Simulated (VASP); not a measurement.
Here is a VASP 6.6.1 calculation.

File INCAR:

```
ALGO = Normal
EDIFF = 1E-6
ENCUT = 750
GGA = PS
GGA_COMPAT = False
ISIF = 2
ISMEAR = -1
LASPH = True
LCHARG = False
LREAL = False
LWAVE = False
NBANDS = 8
NELM = 120
PREC = Accurate
SIGMA = 0.15
```

The input KPOINTS:

```
k-points
0
Gamma
  13 13 13
```

POSCAR

```
Li
1.0
   -1.7546500000      1.7546500000      1.7546500000
    1.7546500000     -1.7546500000      1.7546500000
    1.7546500000      1.7546500000     -1.7546500000
Li
1
Direct
    0.0000000000      0.0000000000      0.0000000000
```

Potentials or basis: VASP PAW PBE potentials, release 64 (Li_sv).

Command:

```sh
$ cat potpaw_PBE.64/Li_sv/POTCAR > POTCAR
$ mpirun -np 1 vasp_std > vasp.out
```

What does it give for the band gap on the k mesh?

Zero (an odd number of electrons rules out a gap without spin polarisation).

Predict the pressure.

-0.9 GPa.

Caveat: the PAW data sets were made with another functional, which shifts forces and pressure a little.

Time and hardware: the PBEsol single point behind this took 16 s on one MPI rank of Intel Xeon Platinum 8259CL (Skylake/Cascade Lake). The host was shared, so the time is rough.
